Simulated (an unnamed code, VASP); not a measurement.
Ti: VASP beside the unnamed code

```xyz
1
Lattice="0.0000 2.2443 1.7802 2.2443 0.0000 1.7802 2.2443 2.2443 0.0000" Properties=species:S:1:pos:R:3 pbc="T T T"
Ti    0.0000    0.0000    0.0000
```

Alike in both runs: task single point; functional LDA; k mesh 22 × 22 × 22; occupations gaussian, width 0.15 eV; no spin polarisation.

|  | VASP | unnamed code |
| --- | --- | --- |
| version | VASP 6.6.1 | unnamed code |
| potentials or method | VASP PAW LDA potentials, release 64 (Ti_sv) | scalar-relativistic, plane waves, PAW |
| plane-wave cutoff (eV) | 520 | 520 |
| valence electrons in the cell | 12 | 12 |

VASP gave:

```
gap on the k mesh at the Fermi level (eV)                     : none
pressure (GPa)                                                : -11.7
traceless stress, the component that is largest in VASP (GPa) : 1.37
```

What did the unnamed code give for the same quantities?

gap on the k mesh at the Fermi level (eV): none; pressure (GPa): -11.7; traceless stress, the component that is largest in VASP (GPa): 1.39.

The unnamed code warns that its potentials were made for another functional, while VASP's fit it. LDA's correlation is that of Perdew and Zunger in VASP and of Perdew and Wang (1992) in the unnamed code. A gap of «none» marks a metal or a gap that the smearing closes.

Time and hardware:

- unnamed code: 3.6 s of wall time on 1 thread of an AMD EPYC 9R45 (Zen 5), started by `dft run input.yaml --threads 1 --pin off --max-ram 2048MiB --backend cpu --events-out ev --progress --plain --runs-dir out`.

Each run was timed once on a host shared with other jobs, which can slow it. A run may also have computed things that aren't shown. The unnamed code was a development build.
